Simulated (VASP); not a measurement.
# Zr in VASP: a series of runs

Zr is run at these levels: PBEsol; tasks: single point.

All numbers are computed with VASP 6.6.1; they aren't measurements. Logs are shortened: lines on timing, memory, paths and dates and some standing lists are left out, and cuts for length are marked.

## 1. The cell of the first run

It takes space group Im-3m (No. 229, cubic). The conventional cell has a = 3.620 Å, b = 3.620 Å, c = 3.620 Å, α = 90.00°, β = 90.00°, γ = 90.00°. Within 4.1 Å of Zr (site symmetry m-3m) lie 14 Zr at 3.14 to 3.62 Å.

## 2. Single point, PBEsol

Contents of INCAR:

```
SYSTEM = Zr
ALGO = Normal ; EDIFF = 1E-6
ENCUT = 500 ; GGA = PS
GGA_COMPAT = .FALSE. ; ISIF = 2
ISMEAR = 0 ; LASPH = .TRUE.
LCHARG = .FALSE. ; LREAL = .FALSE.
LWAVE = .FALSE. ; NBANDS = 12
NELM = 120 ; PREC = Accurate
SIGMA = 0.1
```

Contents of KPOINTS:

```
k-points
0
G
  8 8 8
  0 0 0
```

Contents of POSCAR:

```
Zr
1.0
   -1.8100000000      1.8100000000      1.8100000000
    1.8100000000     -1.8100000000      1.8100000000
    1.8100000000      1.8100000000     -1.8100000000
Zr
1
Direct
    0.0000000000      0.0000000000      0.0000000000
```

Potentials or basis: VASP PAW PBE potentials, release 64 (Zr_sv).

On the command line:

```bash
cat potpaw_PBE.64/Zr_sv/POTCAR > POTCAR
mpirun -np 1 vasp_std > vasp.out
```

OUTCAR:

```text
SYSTEM = Zr
   EDIFF = 1E-6
   ENCUT = 500
   GGA = PS
   ISIF = 2
   ISMEAR = 0
   LASPH = .TRUE.
   LREAL = .FALSE.
   NELM = 120
   PREC = Accurate

 ion  position               nearest neighbor table
   1  0.000  0.000  0.000-

  LATTYP: Found a body centered cubic cell.
 ALAT       =     3.6200000000

  Lattice vectors:

 A1 = (  -1.8100000000,   1.8100000000,   1.8100000000)
 A2 = (   1.8100000000,  -1.8100000000,   1.8100000000)
 A3 = (   1.8100000000,   1.8100000000,  -1.8100000000)

Analysis of symmetry for initial positions (statically):
=====================================================================
 Subroutine PRICEL returns:
 Original cell was already a primitive cell.

 Routine SETGRP: Setting up the symmetry group for a
 body centered cubic supercell.

 Subroutine GETGRP returns: Found 48 space group operations
 (whereof 48 operations were pure point group operations)
 out of a pool of 48 trial point group operations.

The static configuration has the point symmetry O_h .

Analysis of symmetry for dynamics (positions and initial velocities):
=====================================================================
 Subroutine PRICEL returns:
 Original cell was already a primitive cell.

 Routine SETGRP: Setting up the symmetry group for a
 body centered cubic supercell.

 Subroutine GETGRP returns: Found 48 space group operations
 (whereof 48 operations were pure point group operations)
 out of a pool of 48 trial point group operations.

The dynamic configuration has the point symmetry O_h .

 Subroutine INISYM returns: Found 48 space group operations
 (whereof 48 operations are pure point group operations),
 and found     1 'primitive' translations

----------------------------------------------------------------------------------------

                                     Primitive cell

  volume of cell :      23.7190

  direct lattice vectors                    reciprocal lattice vectors
    -1.810000000  1.810000000  1.810000000     0.000000000  0.276243094  0.276243094
     1.810000000 -1.810000000  1.810000000     0.276243094  0.000000000  0.276243094
     1.810000000  1.810000000 -1.810000000     0.276243094  0.276243094  0.000000000

  length of vectors
     3.135011962  3.135011962  3.135011962     0.390666730  0.390666730  0.390666730

  position of ions in fractional coordinates (direct lattice)
     0.000000000  0.000000000  0.000000000

  ion indices of the primitive-cell ions
   primitive index   ion index
                 1           1

----------------------------------------------------------------------------------------

 KPOINTS: k-points

Automatic generation of k-mesh.
 Grid dimensions read from file:
 generate k-points for:    8    8    8

 Generating k-lattice:

  Cartesian coordinates                     Fractional coordinates (reciprocal lattice)
     0.000000000  0.034530387  0.034530387     0.125000000  0.000000000  0.000000000
     0.034530387  0.000000000  0.034530387     0.000000000  0.125000000  0.000000000
     0.034530387  0.034530387  0.000000000     0.000000000  0.000000000  0.125000000

  Length of vectors
     0.048833341  0.048833341  0.048833341

  Shift w.r.t. Gamma in fractional coordinates (k-lattice)
     0.000000000  0.000000000  0.000000000

 Subroutine IBZKPT returns following result:
 ===========================================

 Found     29 irreducible k-points:

 Following reciprocal coordinates:
            Coordinates               Weight
  0.000000  0.000000  0.000000      1.000000
  0.125000  0.000000  0.000000     12.000000
  0.250000  0.000000  0.000000     12.000000
  0.375000  0.000000  0.000000     12.000000
  0.500000  0.000000  0.000000      6.000000
  0.125000  0.125000  0.000000     24.000000
[... 16 lines left out ...]
 -0.250000  0.250000  0.250000      6.000000
 -0.375000  0.375000  0.250000     24.000000
 [... further k-points ...]
   k-points           NKPTS =     29   k-points in BZ     NKDIM =     29   number of bands    NBANDS=     12
   number of dos      NEDOS =    301   number of ions     NIONS =      1
   total plane-waves  NPLWV =  13824
   dimension x,y,z NGX =    24 NGY =   24 NGZ =   24
   dimension x,y,z NGXF=    48 NGYF=   48 NGZF=   48
   ions per type =               1
   NGX,Y,Z   is equivalent  to a cutoff of  12.73, 12.73, 12.73 a.u.
   NGXF,Y,Z  is equivalent  to a cutoff of  25.45, 25.45, 25.45 a.u.
 SYSTEM =  Zr
   PREC   = accura    normal or accurate (medium, high low for compatibility)
   ISTART =      0    job   : 0-new  1-cont  2-samecut
   ICHARG =      2    charge: 1-file 2-atom 10-const
   ISPIN  =      1    spin polarized calculation?
   LNONCOLLINEAR =      F non collinear calculations
   LSORBIT =      F    spin-orbit coupling
   LASPH  =      T    aspherical Exc in radial PAW
   ENCUT  =  500.0 eV  36.75 Ry    6.06 a.u.   5.72  5.72  5.72*2*pi/ulx,y,z
   NELM   =    120;   NELMIN=  2; NELMDL= -5     # of ELM steps
   EDIFF  = 0.1E-05   stopping-criterion for ELM
   LREAL  =      F    real-space projection
   EDIFFG = 0.1E-04   stopping-criterion for IOM
   NSW    =      0    number of steps for IOM
   IBRION =     -1    ionic relax: 0-MD 1-quasi-New 2-CG
   NFREE  =      0    steps in history (QN), initial steepest desc. (CG)
   ISIF   =      2    stress and relaxation
   ISYM   =      2    0-nonsym 1-usesym 2-fastsym
   POTIM  = 0.5000    time-step for ionic-motion
   TEBEG  =    0.0;   TEEND  =   0.0 temperature during run
   PSTRESS=    0.0 pullay stress
   NELECT =      12.0000    total number of electrons
   NUPDOWN=      -1.0000    fix difference up-down
   EMIN   =  10.00;   EMAX   =-10.00  energy-range for DOS
   EFERMI =   0.00;   METHOD = LEGACY
   ISMEAR =     0;   SIGMA  =   0.10  broadening in eV -4-tet -1-fermi 0-gaus
   EFERMI_NEDOS =   21; number of points for ismear=-14 and -15
   IALGO  =     38    algorithm
   IMIX   =      4    mixing-type and parameters
     AMIX     =   0.40;   BMIX     =  1.00
     AMIX_MAG =   1.60;   BMIX_MAG =  1.00
  volume/ion in A,a.u.               =      23.72       160.06
  Fermi-wavevector in a.u.,A,eV,Ry     =   1.304478  2.465105 23.152520  1.701662
  Thomas-Fermi vector in A             =   2.435411
   LORBIT       =      0    0 simple, 1 ext, 2 COOP (PROOUT), +10 PAW based schemes
   GGA     = PS    functional components
   LHFCALC =     F    Hartree Fock is set to
   AEXX    =    0.0000 exact exchange contribution
   IVDW    =     0    specifies the selected vdW correction
   LEPSILON=     F    determine dielectric tensor
   LRPA    =     F    only Hartree local field effects (RPA)
 non-spin polarized calculation
 Gauss-broadening in eV      SIGMA  =   0.10
  energy-cutoff  :      500.00
  volume of cell :       23.72
 maximum number of plane-waves:       622
   NGX = 11   NGY = 11   NGZ = 11

 number of electron      12.0000000 magnetization

 Free energy of the ion-electron system (eV)
  ---------------------------------------------------
  ext. energy  EPLUGINS =         0.00000000
  ---------------------------------------------------
  free energy    TOTEN  =        -8.97567067 eV

  energy without entropy =       -8.96283912  energy(sigma->0) =       -8.96925489

 E-fermi :   8.3901     XC(G=0): -11.1141

 val. band max:        8.2505984000   @ k =   0.5000   0.5000   0.1250
 cond. band min:       8.3982773992   @ k =   0.2500   0.2500   0.0000
 fundamental gap:      0.1476789992
 Fermi energy:         8.3901028617

 k-point     1 :       0.0000    0.0000    0.0000
  band No.  band energies     occupation
      1     -40.0639      2.00000
      2     -17.6210      2.00000
      3     -17.6210      2.00000
      4     -17.6210      2.00000
      5       3.0245      2.00000
      6       9.4784      0.00000
      7       9.4784      0.00000
      8       9.4784      0.00000
      9      11.9145      0.00000
     10      11.9145      0.00000
     11      20.7085      0.00000
     12      20.7085      0.00000

 k-point     2 :       0.1250    0.0000    0.0000
  band No.  band energies     occupation
      1     -40.0434      2.00000
      2     -17.7637      2.00000
      3     -17.6650      2.00000
      4     -17.6220      2.00000
      5       3.5311      2.00000
      6       9.1567      0.00000
      7       9.3304      0.00000
      8       9.9776      0.00000
      9      11.5202      0.00000
     10      11.9202      0.00000
     11      21.0805      0.00000
     12      21.6234      0.00000

 k-point     3 :       0.2500    0.0000    0.0000
  band No.  band energies     occupation
      1     -39.9937      2.00000
      2     -18.0955      2.00000
      3     -17.7694      2.00000
      4     -17.6243      2.00000
      5       4.7438      2.00000
      6       8.4938      0.14252
      7       8.8020      0.00000
      8      11.3867      0.00000
      9      11.4758      0.00000
     10      12.0393      0.00000
     11      20.7479      0.00000
     12      21.9160      0.00000
[... 286 lines left out ...]
 k-point    23 :      -0.2500    0.2500    0.2500
  band No.  band energies     occupation
      1     -39.9335      2.00000
      2     -18.1134      2.00000
      3     -17.9309      2.00000
      4     -17.9309      2.00000
      5       6.0983      2.00000
      6       8.1587      1.99893
      7       9.8284      0.00000
      8       9.8284      0.00000
      9      11.2913      0.00000
     10      12.8365      0.00000
     11      20.6931      0.00000
     12      23.6861      0.00000

 k-point    24 :      -0.3750    0.3750    0.2500
  band No.  band energies     occupation
      1     -39.8904      2.00000
      2     -18.3025      2.00000
      3     -18.0417      2.00000
      4     -17.9585      2.00000
      5       6.7001      2.00000
      6       7.3259      2.00000
      7       9.8379      0.00000
      8      10.4007      0.00000
      9      12.9074      0.00000
     10      13.3317      0.00000
     11      19.8859      0.00000
     12      21.3557      0.00000

 [... further k-points ...]
[... 5 lines left out ...]
  --------------------------------------------------------------------------------------
  -------------------------------------------------------------------------------------
  Total       -0.9313488     -0.9313488     -0.9313488     -0.0000000     -0.0000000      0.0000000
  in kB      -62.9110934    -62.9110934    -62.9110934     -0.0000000     -0.0000000      0.0000000
  external PRESSURE =     -62.9110934 kB  Pullay stress =       0.0000000 kB

 VOLUME and BASIS-vectors are now :
 -----------------------------------------------------------------------------
  energy-cutoff  :      500.00
  volume of cell :       23.72
      direct lattice vectors                 reciprocal lattice vectors
    -1.810000000  1.810000000  1.810000000     0.000000000  0.276243094  0.276243094
     1.810000000 -1.810000000  1.810000000     0.276243094  0.000000000  0.276243094
     1.810000000  1.810000000 -1.810000000     0.276243094  0.276243094  0.000000000

 POSITION                                       TOTAL-FORCE (eV/Angst)
 -----------------------------------------------------------------------------------
      0.00000      0.00000      0.00000         0.000000      0.000000      0.000000
 -----------------------------------------------------------------------------------
    total drift:                               -0.000000      0.000000      0.000000

  FREE ENERGIE OF THE ION-ELECTRON SYSTEM (eV)
  ---------------------------------------------------
  free  energy   TOTEN  =        -8.9756706672 eV

  energy  without entropy=       -8.9628391180  energy(sigma->0) =       -8.96925489
```

Run time: 3.1 s. Hardware: 1 thread of Intel Xeon 6975P-C (Granite Rapids), shared host; peak memory 0.13 GiB.

What came out:

```yaml
Free_energy: -8.9757 eV
Pressure: -6.3 GPa
Band_gap_on_the_k_mesh: zero (band 6 reaches 9.48 eV, above the bottom of band 7 at 7.85 eV)
```

Caveat: the PAW data sets were made with another functional, which shifts forces and pressure a little.

## 3. Single point, PBEsol (strained)

Contents of INCAR:

```
SYSTEM = Zr
PREC     = Accurate       ! precision mode
ENCUT    = 520            ! plane-wave cutoff, eV
EDIFF    = 1E-6           ! SCF threshold, eV
ISMEAR   = 0              ! smearing method
SIGMA    = 0.1            ! smearing width, eV
LREAL    = .False.        ! projectors in reciprocal space
LASPH    = .True.         ! aspherical terms in the spheres
NELM     = 60             ! most SCF steps
ALGO     = Fast           ! electronic algorithm
ISIF     = 2              ! what is computed and relaxed
LWAVE    = .False.        ! write WAVECAR
LCHARG   = .False.        ! write CHGCAR
GGA      = PS             ! functional
NBANDS   = 12             ! bands
```

Contents of KPOINTS:

```
Automatic mesh
0
Gamma
  14 14 14
  0 0 0
```

Contents of POSCAR:

```
Zr
1.0
   -1.8987443000      1.8987443000      1.8715943000
    1.8987443000     -1.8987443000      1.8715943000
    1.8987443000      1.8987443000     -1.8715943000
Zr
1
Direct
    0.0000000000      0.0000000000      0.0000000000
```

Potentials or basis: VASP PAW PBE potentials, release 64 (Zr_sv).

On the command line:

```bash
cat potpaw_PBE.64/Zr_sv/POTCAR > POTCAR
mpirun -np 1 vasp_std > vasp.out
```

Run time: 45 s. Hardware: 1 thread of Intel Xeon 6975P-C, shared host; peak memory 0.19 GiB.

Results (log left out):

```
Free energy            : -8.7583 eV
Pressure               : -14.1 GPa
Band gap on the k mesh : zero (band 6 reaches 8.06 eV, above the bottom of band 7 at 6.52 eV)
```

Stress tensor (GPa, compression positive):
```
-14.03   0.00   0.00
  0.00 -14.03   0.00
  0.00   0.00 -14.24
```

Levels at points of the mesh, in eV from the Fermi level:
```
           k point  band 4  band 5  band 6  band 7  band 8  band 9
(0.00, 0.00, 0.00)  -26.44   -5.10    0.94    1.06    1.06    3.04
(0.50, 0.00, 0.00)  -26.44   -2.41   -0.50    1.13    3.08    3.65
(0.50, 0.50, 0.00)  -26.43   -2.41   -0.38    1.05    2.94    3.56
(0.50, 0.50, 0.50)  -26.85   -2.00   -1.97    4.73    4.73    4.76
```

Caveat: the cell differs from its parent crystal (strained); the PAW data sets were made with another functional, which shifts forces and pressure a little.
